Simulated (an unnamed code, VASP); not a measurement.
# Al3C in VASP and in the unnamed code

The input INCAR:

```
SYSTEM = Al3C
PREC = Accurate
ENCUT = 520
EDIFF = 1E-6
ISMEAR = 0
SIGMA = 0.1
LREAL = .FALSE.
LASPH = .TRUE.
NELM = 200
ALGO = Normal
ISIF = 2
LWAVE = .FALSE.
LCHARG = .FALSE.
ISPIN = 2
MAGMOM = 0 0 0 2
LORBIT = 11
LDIPOL = .TRUE.
IDIPOL = 3
DIPOL = 0.5 0.5 0.330
GGA = PE
NBANDS = 18
GGA_COMPAT = .FALSE.
NELMDL = -8
```

File KPOINTS:

```
Automatic mesh
0
G
  9 9 1
  0 0 0
```

POSCAR

```
Al3C
1.0
    2.8567582918      0.0000000000      0.0000000000
   -1.4283791459      2.4740252532      0.0000000000
    0.0000000000      0.0000000000     21.6013782090
Al C
3 1
Direct
    0.6666666667      0.3333333333      0.1851733700
    0.3333333333      0.6666666667      0.2916813796
    0.0000000000      0.0000000000      0.3981865474
    0.3333333333     -0.3333333333      0.4449428234
```

Input for the unnamed code:

```yaml
crystal:
  lattice:
    - [2.8567582918, 0.0, 0.0]
    - [-1.4283791459, 2.4740252532, 0.0]
    - [0.0, 0.0, 21.601378209]
  atoms:
    - { symbol: Al, position: [0.6666666667, 0.3333333333, 0.18517337] }
    - { symbol: Al, position: [0.3333333333, 0.6666666667, 0.2916813796] }
    - { symbol: Al, position: [0.0, 0.0, 0.3981865474] }
    - { symbol: C, position: [0.3333333333, -0.3333333333, 0.4449428234], spin: 2.0 }
basis:
  ecutwfc: 420
kpoints:
  mp_grid: { grid: [9, 9, 1] }
hamiltonian:
  xc: pbe
  pseudopotentials: { kind: paw, paw: { folder: soft_1 } }
scf:
  occupations: { method: gaussian, width: 0.1 }
output:
  forces: true
  eigenvalues: true
  populations: true
  write_density: true
  write_potential: true
  elf: true
  volumetric_format: npy
magnetization:
  spin_polarized: true
efield:
  axis: 3
  dipole_correction: true
  ramp_width: 0.04
```

Alike in both runs: task single point; functional PBE; k mesh 9 × 9 × 1; occupations gaussian, width 0.1 eV; collinear spin.

|  | VASP | unnamed code |
| --- | --- | --- |
| version | VASP 6.6.1 | unnamed code |
| potentials or method | VASP PAW PBE potentials, release 64 (Al, C) | scalar-relativistic, plane waves, PAW |
| plane-wave cutoff (eV) | 520 | 420 |
| valence electrons in the cell | 13 | 13 |

VASP gave:

| Quantity | Value |
| --- | --- |
| gap on the k mesh at the Fermi level (eV) | none |
| rms of the force components (eV/Å) | 0.133 |
| net moment per atom (μB) | 0.00 |

**Question.** What did the unnamed code give for the same quantities?

**Answer.** gap on the k mesh at the Fermi level (eV): none; rms of the force components (eV/Å): 0.132; net moment per atom (μB): 0.00.

Atom by atom the forces differ by 0.004 eV/Å (rms over components). A gap of «none» marks a metal or a gap that the smearing closes. The functional is the same, so the differences come from potentials, cutoffs and numerics. The unnamed code's warnings: seeded moment not kept, xc potential rough in thin density.

How long it took:

- unnamed code: 16 s of wall time on 1 thread of an Arm Neoverse V2, started by `dft run input.yaml --threads 1 --pin off --max-ram 3072MiB --backend cpu --events-out ev --progress --plain --runs-dir out`.

Each run was timed once on a host shared with other jobs, which can slow it. A time includes anything else that the run computed. The unnamed code was a development build. These times show the scale of the cost.
